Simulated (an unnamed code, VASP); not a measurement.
One calculation of Ta, two programs

Contents of INCAR:

```
SYSTEM = Ta
PREC = Accurate
ENCUT = 600
EDIFF = 1E-6
ISMEAR = -1
SIGMA = 0.05
LREAL = .FALSE.
LASPH = .TRUE.
NELM = 150
ALGO = Normal
ISIF = 3
LWAVE = .FALSE.
LCHARG = .FALSE.
MAGMOM = 0 0 0
LORBIT = 11
LSORBIT = .TRUE.
GGA_COMPAT = .FALSE.
LORBMOM = .TRUE.
LMAXMIX = 4
GGA = CA
IBRION = 2
NSW = 60
EDIFFG = -0.005
```

KPOINTS

```
Automatic mesh
0
G
  17 17 17
  0 0 0
```

POSCAR

```
Ta
1.0
    0.0000000000      2.0507433354      2.0507433354
    2.0507433354      0.0000000000      2.0507433354
    2.0507433354      2.0507433354      0.0000000000
Ta
1
Direct
    0.0000000000      0.0000000000      0.0000000000
```

Input for the unnamed code:

```yaml
crystal:
  lattice:
    - [0.0, 2.0507433354, 2.0507433354]
    - [2.0507433354, 0.0, 2.0507433354]
    - [2.0507433354, 2.0507433354, 0.0]
  atoms:
    - { symbol: Ta, position: [0.0, 0.0, 0.0] }
kpoints:
  mp_grid: { grid: [17, 17, 17] }
scf:
  occupations: { method: fermi_dirac, width: 0.05 }
hamiltonian:
  xc: lda
  pseudopotentials: { kind: paw_fr }
output:
  forces: true
  stress: true
relax:
  f_tol: 0.005
  max_steps: 40
  cell: {}
magnetization:
  noncollinear: true
  spin_orbit: true
```

Alike in both runs: task relaxation of cell and atoms; functional LDA; k mesh 17 × 17 × 17; occupations fermi-dirac, width 0.05 eV; non-collinear spin, spin-orbit coupling.

|  | VASP | unnamed code |
| --- | --- | --- |
| version | VASP 6.6.1 | unnamed code |
| potentials or method | VASP PAW LDA potentials, release 64 (Ta_pv) | PAW with the unnamed code's default frozen-core files, fully relativistic files with spin-orbit coupling |
| plane-wave cutoff (eV) | 600 | 420 |
| valence electrons in the cell | 11 | 13 |

VASP gave:

* relaxed volume (Å³/atom): 17.78
* relaxed length of the cell vector where the two differ most in proportion (Å): 2.930

Estimate the unnamed code's values.

relaxed volume (Å³/atom): 17.73; relaxed length of the cell vector where the two differ most in proportion (Å): 2.927.

LDA's correlation is that of Perdew and Zunger in VASP and of Perdew and Wang (1992) in the unnamed code. VASP's potentials hold 11 valence electrons a cell and the unnamed code's 13, so a difference there can come from the potentials and not from the codes.

Time and hardware:

|  | unnamed code | VASP |
| --- | --- | --- |
| wall time | 14 s | not given |
| run on | 2 threads | 1 core |
| processor | Intel Xeon Platinum 8259CL (Skylake/Cascade Lake) | Intel Xeon 8259CL |
| launch command | `dft run input.yaml --threads 2 --pin off --max-ram 5120MiB --backend cpu --events-out ev --progress --plain --runs-dir out` | `mpirun -np 1 vasp_ncl > vasp.out` |

Each run was timed once on a host shared with other jobs, which can slow it. The unnamed code's time covers its whole relaxation, of 5 steps. The unnamed code was a development build. These times show the scale of the cost.
